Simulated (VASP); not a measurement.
MgS, 4 atoms in the cell. The structure is cubic, space group F-43m (No. 216). Conventional cell: a = 5.652 Å, b = 5.652 Å, c = 5.652 Å, α = 90.00°, β = 90.00°, γ = 90.00°. Mg (site symmetry -43m) has 4 S at 2.45 Å within 3.2 Å. S (site symmetry -43m) has 4 Mg at 2.45 Å within 3.2 Å. 

- Program: VASP 6.6.1
- Task: single point
- Functional: PBEsol
- Potentials or basis: VASP PAW PBE potentials, release 64 (Mg, S)
- Cutoff: 600 eV
- k mesh: 4 × 4 × 4
- Occupations: gaussian, width 0.1 eV
- Spin: no spin polarisation
- Dipole correction: no
- Further INCAR settings: ALGO = Normal; EDIFF = 1e-06; NBANDS = 16

Potentials or basis: VASP PAW PBE potentials, release 64 (Mg, S).

Command:

```bash
$ cat potpaw_PBE.64/Mg/POTCAR potpaw_PBE.64/S/POTCAR > POTCAR
$ mpirun -np 1 vasp_std > vasp.out
```

Hardware: 1 thread of Intel(R) Xeon(R) Processor (Emerald Rapids), on a shared host.

Question: Estimate the wall time of this run.

Answer: Run time: 13 s on 1 thread of Intel(R) Xeon(R) Processor (Emerald Rapids), on a shared host, peak memory 0.22 GiB. Counts: scf iterations 13, k points 18.
